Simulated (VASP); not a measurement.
Set up this calculation in VASP 6.6.1, as the native input.

- Task: relaxation of the atoms
- Functional: PBE
- Dispersion: D3(BJ)
- Potentials or basis: VASP PAW PBE potentials, release 64 (Nb_sv, N)
- Cutoff: 520 eV
- k mesh: 15 × 15 × 1
- Occupations: gaussian, width 0.1 eV
- Spin: no spin polarisation
- Dipole correction: yes
- Further INCAR settings: ALGO = Normal; EDIFF = 1e-07; NELMDL = -8; IBRION = 2; EDIFFG = -0.01; NSW = 60

The structure of Nb2N lies in POSCAR:

```
Nb2N
1.0
    3.2397761831      0.0000000000      0.0000000000
   -1.6198880915      2.8057284771      0.0000000000
    0.0000000000      0.0000000000     30.0000000000
Nb N
2 1
Direct
    0.3333333333      0.6666666667      0.5377452427
    0.6666666667      0.3333333333      0.4622547573
    0.0000000000      0.0000000000      0.5000000000
```

This cell differs from its parent crystal: biaxial strain +0.040.

One way to write it, as run:

INCAR

```
PREC = Accurate
ENCUT = 520
EDIFF = 1E-7
ISMEAR = 0
SIGMA = 0.1
LREAL = F
LASPH = T
NELM = 120
ALGO = Normal
ISIF = 2
LWAVE = F
LCHARG = F
LDIPOL = T
IDIPOL = 3
DIPOL = 0.5 0.5 0.500
GGA = PE
IVDW = 12
IBRION = 2
NSW = 60
EDIFFG = -0.01
GGA_COMPAT = F
NELMIN = 4
NELMDL = -8
```

KPOINTS

```
regular mesh
0
Gamma
  15 15 1
```

Potentials or basis: VASP PAW PBE potentials, release 64 (Nb_sv, N).

Run with:

```sh
$ cat potpaw_PBE.64/Nb_sv/POTCAR potpaw_PBE.64/N/POTCAR > POTCAR
$ mpirun -np 1 vasp_std > vasp.out
```

It gave:

```json
{
  "Energy gained by relaxing": "26.0 meV/atom",
  "Ionic steps": "4",
  "Band gap on the k mesh": "zero (an odd number of electrons rules out a gap without spin polarisation)",
  "Dispersion energy per atom": "-0.299 eV"
}
```

Caveat: the cell differs from its parent crystal (biaxial strain +0.040).

Run time: 8.5 min on 1 thread of Intel Xeon 8259CL, with other jobs on the host, peak memory 0.46 GiB.
